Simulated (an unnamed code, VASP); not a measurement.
**SnO2: VASP beside the unnamed code**

```
Sn O
1.0
     3.06210    0.00000    0.00000
    -1.53105    2.65186    0.00000
     0.00000    0.00000   28.88642
Sn O
1 2
Cartesian
  0.0000 1.7679 9.0000
  1.5311 0.8840 10.2075
  1.5311 0.8840 7.7925
```

Alike in both runs: task single point; functional LDA; k mesh 12 × 12 × 1; no spin polarisation.

```csv
,VASP,unnamed code
version,VASP 6.6.1,unnamed code
potentials or method,"VASP PAW LDA potentials, release 64 (Sn_d, O)","plane waves, PAW"
plane-wave cutoff (eV),520,420
occupations,"gaussian, width 0.01 eV",fixed
valence electrons in the cell,26,26
```

|  | VASP | unnamed code | unnamed code less VASP |
| --- | --- | --- | --- |
| gap on the k mesh at the Fermi level (eV) | 0.54 | 0.57 | +0.028 |
| rms of the force components (eV/Å) | 0.024 | 0.017 | -0.0068 |

LDA's correlation is that of Perdew and Zunger in VASP and of Perdew and Wang (1992) in the unnamed code. Atom by atom the forces differ by 0.042 eV/Å (rms over components).

Cost of the runs:

|  | VASP | unnamed code |
| --- | --- | --- |
| wall time | not given | 10 s |
| run on | 1 core | 1 thread |
| processor | AMD EPYC 9R45 (Zen 5) | AMD EPYC 7R13 (Zen 3) |
| launch command | `mpirun -np 1 vasp_std > vasp.out` | `dft run input.yaml --threads 1 --pin off --max-ram 29491MiB --backend cpu --events-out ev --progress --plain --runs-dir out` |

Each time is that of a single run on a host shared with other jobs, which can slow it. A run may also have computed things that aren't shown. The unnamed code was a development build. These times show the scale of the cost.
